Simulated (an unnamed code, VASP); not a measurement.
# One calculation of Ti8HO16, two programs

```
Ti O H
1.0
     4.64035   -4.64035    0.00000
     4.64035    4.64035    0.00000
    -4.64035    0.00000    6.01223
Ti O H
8 16 1
Direct
  0.99543 0.50466 0.00121
  0.24319 0.75304 0.49777
  0.49587 0.98495 0.98518
  0.76056 0.24911 0.51377
  0.13786 0.12335 0.24943
  0.37398 0.37359 0.75555
  0.61676 0.64996 0.24938
  0.86716 0.86730 0.74326
  0.13199 0.82144 0.24947
  0.38174 0.07289 0.75088
  0.66412 0.33493 0.24946
  0.88024 0.57142 0.74801
  0.28949 0.48974 0.98554
  0.55325 0.75350 0.51318
  0.80861 0.99874 0.00246
  0.05560 0.24574 0.49645
  0.69099 0.50559 0.98451
  0.95588 0.77052 0.51444
  0.20339 0.01458 0.00496
  0.44789 0.25911 0.49399
  0.10545 0.43217 0.24944
  0.36951 0.68271 0.74951
  0.62014 0.94687 0.24946
  0.86944 0.18259 0.74943
  0.81413 0.35130 0.24949
```

Alike in both runs: functional PBE; k mesh 2 × 2 × 2; occupations gaussian, width 0.01 eV; collinear spin; Hubbard terms Ti d U = 4.0 eV.

The unnamed code relaxed the structure, and its values are those at the end. VASP's run is a single point on that final structure, the one shown.

```csv
,VASP,unnamed code
version,VASP 6.6.1,unnamed code
potentials or method,"VASP PAW PBE potentials, release 64 (Ti_sv, O, H)","scalar-relativistic, plane waves, PAW"
plane-wave cutoff (eV),520,420
valence electrons in the cell,193,193
```

```csv
,VASP,unnamed code,unnamed code less VASP
gap on the k mesh at the Fermi level (eV),0.87,1.32,+0.452
least direct gap on the mesh (eV),0.97,1.43,+0.462
rms of the force components (eV/Å),0.126,0.005,-0.1205
net moment per atom (μB),0.04,0.04,0.000
size of the moment on the site where the two differ most (μB),0.84,0.66,-0.186
```

Site moments also hang on the region over which each program counts them. The programs project onto different local orbitals, so the same U acts differently, and such runs can settle in different states.

The k mesh is coarse, so the values compare programs but aren't converged.

Time and hardware:

|  | unnamed code | VASP |
| --- | --- | --- |
| wall time | 277 s | not given |
| run on | 4 threads | 4 cores (one MPI rank each) |
| processor | Arm Neoverse V2 | Intel Xeon Platinum 8488C (Sapphire Rapids) |
| launch command | `dft run input.yaml --threads 4 --pin off --max-ram 10240MiB --backend cpu --events-out ev --progress --plain --runs-dir out` | `mpirun -np 4 vasp_std > vasp.out` |

Each time is that of a single run on a host shared with other jobs, which can slow it. The unnamed code's time covers its whole relaxation, of 19 steps. The unnamed code was a development build.
